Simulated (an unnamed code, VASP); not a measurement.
One calculation of C, two programs

File INCAR:

```
SYSTEM = C
  PREC = Accurate
  ENCUT = 520
  EDIFF = 1E-6
  ISMEAR = 0
  SIGMA = 0.15
  LREAL = .FALSE.
  LASPH = .TRUE.
  NELM = 60
  ALGO = Normal
  ISIF = 2
  LWAVE = .FALSE.
  LCHARG = .FALSE.
  GGA = PE
  IVDW = 12
  NBANDS = 11
```

File KPOINTS:

```
regular mesh
0
G
  21 21 12
  0 0 0
```

File POSCAR:

```
C
1.0
    2.4442033754      0.0000000000      0.0000000000
   -1.2221016877      2.1167422151      0.0000000000
    0.0000000000      0.0000000000      3.5423224241
C
2
Direct
    0.3427033926      0.6854067852      0.0000000000
    0.6572966074      0.3145932148      0.0000000000
```

Input for the unnamed code:

```yaml
crystal:
  lattice:
    - [2.4442033754, 0.0, 0.0]
    - [-1.2221016877, 2.1167422151, 0.0]
    - [0.0, 0.0, 3.5423224241]
  atoms:
    - { symbol: C, position: [0.3427033926, 0.6854067852, 0.0] }
    - { symbol: C, position: [0.6572966074, 0.3145932148, 0.0] }
basis:
  ecutwfc: 520.0
kpoints:
  mp_grid: { grid: [21, 21, 12] }
hamiltonian:
  xc: pbe
  pseudopotentials: { kind: paw, paw: { folder: soft_1 } }
  dispersion: d3bj
scf:
  occupations: { method: gaussian, width: 0.15 }
output:
  forces: true
  stress: true
  eigenvalues: true
```

Change from the starting cell: mode 6 frozen in at +0.040 Å, equal normal strain along x, y and z -0.0083.

Alike in both runs: task single point; functional PBE; dispersion D3(BJ); k mesh 21 × 21 × 12; occupations gaussian, width 0.15 eV; no spin polarisation.

|  | VASP | unnamed code |
| --- | --- | --- |
| version | VASP 6.6.1 | unnamed code |
| potentials or method | VASP PAW PBE potentials, release 64 (C) | scalar-relativistic, plane waves, PAW |
| plane-wave cutoff (eV) | 520 | 520 |
| valence electrons in the cell | 8 | 8 |

```csv
,VASP,unnamed code,unnamed code less VASP
gap on the k mesh at the Fermi level (eV),none,none,-
pressure (GPa),10.8,10.4,-0.39
"traceless stress, the component that is largest in VASP (GPa)",15.83,15.47,-0.359
rms of the force components (eV/Å),2.876,2.873,-0.0027
```

Atom by atom the forces differ by 0.003 eV/Å (rms over components). A gap of «none» marks a metal or a gap that the smearing closes.

Time and hardware:

|  | unnamed code | VASP |
| --- | --- | --- |
| wall time | 20 s | not given |
| run on | 1 thread | 1 core |
| processor | Arm Neoverse N1 | Intel Xeon Platinum 8559C (Emerald Rapids) |
| launch command | `dft run input.yaml --threads 1 --pin off --max-ram 2048MiB --backend cpu --events-out ev --progress --plain --runs-dir out` | `mpirun -np 1 vasp_std > vasp.out` |

Each run was timed once on a shared host, so it is rough. A run may also have computed things that aren't shown. The unnamed code was a development build.
